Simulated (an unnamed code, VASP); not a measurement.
## Two plane-wave programs on SrV2Sb2

POSCAR

```
SrV2Sb2
1.0
    4.6812910000      0.0000000000      0.0000000000
   -2.3406450000      4.0541170000      0.0000000000
    0.0000000000      0.0000000000      7.7988310000
V Sb Sr
2 2 1
Direct
    0.3333000000      0.6667000000      0.6286000000
    0.6667000000      0.3333000000      0.3714000000
    0.3333000000      0.6667000000      0.2571000000
    0.6667000000      0.3333000000      0.7429000000
    0.0000000000      0.0000000000      0.0000000000
```

The input INCAR.step1:

```
PREC = Accurate
ENCUT = 520
ISMEAR = -1
SIGMA = 0.1
LREAL = F
LASPH = T
NELM = 80
NBANDS = 31
GGA = PE
ALGO = Normal
EDIFF = 1E-4
LWAVE = T
LCHARG = F
```

File INCAR.step2:

```
PREC = Accurate
ENCUT = 520
EDIFF = 1E-6
ISMEAR = -1
SIGMA = 0.1
LREAL = F
LASPH = T
NELM = 80
ALGO = Normal
ISIF = 2
LWAVE = F
LCHARG = T
METAGGA = R2SCAN
LMIXTAU = T
LELF = T
LVHAR = T
NBANDS = 31
ISTART = 1
```

The input KPOINTS:

```
Automatic mesh
0
Gamma
  8 8 5
```

Input for the unnamed code:

```yaml
crystal:
  lattice:
    - [4.681291, 0.0, 0.0]
    - [-2.340645, 4.054117, 0.0]
    - [0.0, 0.0, 7.798831]
  atoms:
    - { symbol: V, position: [0.3333, 0.6667, 0.6286] }
    - { symbol: V, position: [0.6667, 0.3333, 0.3714] }
    - { symbol: Sb, position: [0.3333, 0.6667, 0.2571] }
    - { symbol: Sb, position: [0.6667, 0.3333, 0.7429] }
    - { symbol: Sr, position: [0.0, 0.0, 0.0] }
  symmetry: { tolerance: 0.0003 }
kpoints:
  mp_grid: { grid: [8, 8, 5], shift: [0, 0, 0] }
  band_path:
    path:
      - [0.0, 0.0, 0.0]
      - [0.5, 6.0e-08, 0.0]
      - [0.33333333, 0.33333339, 0.0]
      - [0.0, 0.0, 0.0]
      - [0.0, 0.0, 0.5]
      - [0.5, 6.0e-08, 0.5]
      - [0.33333333, 0.33333339, 0.5]
      - [0.0, 0.0, 0.5]
      - [0.5, 6.0e-08, 0.5]
      - [0.5, 6.0e-08, 0.0]
      - [0.33333333, 0.33333339, 0.5]
    npoints: 14
magnetization:
  spin_polarized: false
scf:
  occupations: { method: fermi_dirac }
  lower_state_search: "off"
  max_iter: 200
hamiltonian:
  pseudopotentials: { kind: paw }
  xc: r2scan
basis:
  ecutwfc: 500
  fft_grid_basis: typed
output:
  forces: true
  stress: true
  eigenvalues: true
  bader: true
  populations: true
  elf: true
  write_potential: true
  volumetric_format: npy
  dos:
    e_range: [-12, 8]
    de: 0.05
    projected: { site_lists: { Sb: [Sb], Sr: [Sr], V: [V] } }
  write_density: true
checkpoint:
  read: saved_state
```

Alike in both runs: task single point; functional r2SCAN; k mesh 8 × 8 × 5; no spin polarisation.

```csv
,VASP,unnamed code
version,VASP 6.6.1,unnamed code
potentials or method,"VASP PAW PBE potentials, release 64 (V_sv, Sb, Sr_sv)",PAW plane waves
plane-wave cutoff (eV),520,500
occupations,"fermi-dirac, width 0.1 eV",fermi-dirac
valence electrons in the cell,46,66
```

```tsv
	VASP	unnamed code	unnamed code less VASP
pressure (GPa)	-8.6	-8.7	-0.12
traceless stress, the component that is largest in VASP (GPa)	0.78	0.77	-0.010
rms of the force components (eV/Å)	0.712	0.713	+0.0011
```

VASP's potentials were made for PBE, not for r2SCAN. Atom by atom the forces differ by 0.004 eV/Å (rms over components). VASP's potentials hold 46 valence electrons a cell and the unnamed code's 66, so a difference there can come from the potentials and not from the codes. The unnamed code's warnings: structure snapped to symmetry.

Neither program's run includes spin-orbit coupling.

How long it took:

- unnamed code: 90 s of wall time on 1 thread of an Arm Neoverse V2, started by `dft run input.yaml --threads 1 --pin off --max-ram 2560MiB --backend cpu --events-out ev --progress --plain --runs-dir out`.

Each time is that of a single run on a host shared with other jobs, which can slow it. A run may also have computed things that aren't shown. The unnamed code was a development build. These times show the scale of the cost.
